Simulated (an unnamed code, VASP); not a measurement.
**One calculation of TaTiGe4, two programs**

```
Ti Ta Ge
1.0
     0.00000    4.35068    4.43434
     2.53549    0.00000    4.43434
     2.53549    4.35068    0.00000
Ti Ta Ge
1 1 4
Direct
  0.50000 0.50000 0.50000
  0.75000 0.75000 0.75000
  0.08369 0.41631 0.08369
  0.16180 0.83820 0.16180
  0.83820 0.16180 0.83820
  0.41631 0.08369 0.41631
```

Alike in both runs: functional PBE; k mesh 10 × 10 × 10; occupations gaussian, width 0.1 eV; no spin polarisation.

The unnamed code relaxed the structure, and its values are those at the end. VASP's run is a single point on that final structure, the one shown.

```csv
,VASP,unnamed code
version,VASP 6.6.1,unnamed code
potentials or method,"VASP PAW PBE potentials, release 64 (Ti_sv, Ta_pv, Ge_d)","scalar-relativistic, plane waves, PAW"
plane-wave cutoff (eV),520,420
valence electrons in the cell,79,81
```

VASP gave:

| Property | Result |
| --- | --- |
| gap on the k mesh at the Fermi level (eV) | none |
| pressure (GPa) | 0.1 |

Q: Which values does the unnamed code return?

A: gap on the k mesh at the Fermi level (eV): none; pressure (GPa): 0.0.

A gap of «none» marks a metal or a gap that the smearing closes. VASP's potentials hold 79 valence electrons a cell and the unnamed code's 81, so a difference there can come from the potentials and not from the codes.

Spin-orbit coupling is off throughout.

Cost of the runs:

- unnamed code: 8.2 min of wall time on 1 thread of an Intel Xeon Platinum 8259CL (Skylake/Cascade Lake), started by `dft run input.yaml --threads 1 --pin off --max-ram 2560MiB --backend cpu --events-out ev --progress --plain --runs-dir out`.

Each run was timed once on a host shared with other jobs, which can slow it. The unnamed code's time covers its whole relaxation, of 6 steps. The unnamed code was a development build.
